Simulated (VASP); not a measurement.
Crystal: ZnSnP2.

```
Zn Sn P
1.0
     3.83660    0.00000    0.00000
     0.00000    4.00522    0.00000
     0.00000    0.00000    5.62996
Zn Sn P
1 1 2
Direct
  0.00000 0.00000 0.00456
  0.50000 0.50000 0.50273
  0.00000 0.50000 0.22297
  0.50000 0.00000 0.76975
```

This cell differs from its parent crystal: uniaxial x strain -4.2%.

Base run:

| Property | Result |
| --- | --- |
| Program | VASP 6.6.1 |
| Functional | PBE |
| Potentials or basis | VASP PAW PBE potentials, release 64 (Zn, Sn_d, P) |
| Cutoff | 500 eV |
| k mesh | 6 × 6 × 4 |
| Occupations | fermi-dirac, width 0.02 eV |
| Spin | no spin polarisation |

Its results: band gap on the k mesh 0.26 eV (least direct gap 0.44 eV); pressure 5.5 GPa; largest force 0.090 eV/Å.

Q: The run is repeated on the same cell with these changes: functional from PBE to r2SCAN; cutoff from 500 eV to 550 eV; occupations from fermi-dirac, width 0.02 eV to gaussian, width 0.01 eV. What comes out?

A: Band gap on the k mesh 0.55 eV (least direct gap 0.74 eV); pressure 3.4 GPa; largest force 0.024 eV/Å.

Caveats: semilocal functionals underestimate gaps, and a narrow one can read as zero; spin-orbit coupling is left out, which moves the levels of the heavy elements; the stress differs along the axes, from 3 to 8 GPa (at least some runs); the stress differs along the axes, from 1 to 7 GPa (at least some runs); the PAW data sets were made with another functional, which shifts forces and pressure a little (at least some runs).

A k mesh can miss the band edges.

Wall-clock times with 4 atoms in the input: PBE single point, 90 s; r2SCAN single point, 7.1 min. They ran on one MPI rank of Intel Xeon 8259CL. Launch command: `mpirun -np 1 vasp_std > vasp.out`. Each time covers all that its run computed. The hosts were shared with other jobs.
